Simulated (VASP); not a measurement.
Runs of VASP 6.6.1 on NaCl. The structure is that of space group Fm-3m (No. 225), or close to it. The cells are those of the table. 

```csv
level,cell,k mesh,smearing,grid for exact exchange (PRECFOCK),share of exact exchange,screening parameter,gap on the mesh (eV),pressure (GPa)
PBE,"a = 3.964, b = 4.003, c = 4.003 Å, angles 59.3, 60.3, 60.3°, 2 atoms",8 × 8 × 8,fermi-dirac 0.02 eV,-,-,-,5.09,0.7
HSE06,"a = 3.884 Å, angles 60.0°, 2 atoms",6 × 6 × 6,gaussian 0.01 eV,Normal,0.25,0.2079 1/Å,6.82,(b)
r2SCAN,"a = 3.964, b = 4.003, c = 4.003 Å, angles 59.3, 60.3, 60.3°, 2 atoms",8 × 8 × 8,gaussian 0.01 eV,-,-,-,5.91,-0.7
r2SCAN,"a = 3.977, b = 3.977, c = 4.003 Å, angles 59.8, 59.8, 60.4°, 2 atoms",8 × 8 × 8,gaussian 0.01 eV,-,-,-,(c),-0.6
r2SCAN,"a = 3.950 Å, angles 61.6°, 2 atoms",8 × 8 × 8,gaussian 0.01 eV,-,-,-,5.80,-0.8
PBE,"a = 3.950 Å, angles 61.6°, 2 atoms",8 × 8 × 8,fermi-dirac 0.02 eV,-,-,-,5.00,(a)
```

Alike in all rows: task single point; potentials or basis VASP PAW PBE potentials, release 64 (Na_pv, Cl); no spin polarisation; cutoff (eV) 520.

**Question.** Estimate the missing entries.

**Answer.** (a) 0.6; (b) 2.7; (c) 5.93.

Caveats: the PAW data sets were made with another functional, which shifts forces and pressure a little (at least some runs).

A k mesh can miss the band edges.

Wall time of the runs with 2 atoms in the input: PBE single point (2 runs), 17 to 20 s each; r2SCAN single point (3 runs), 90 s to 1.8 min each; HSE06 single point, 17 min. They ran on one MPI rank of AMD EPYC 9R45 (Zen 5). Launch command: `mpirun -np 1 vasp_std > vasp.out`. This isn't a like-for-like benchmark. The hosts were shared, so the times are rough.
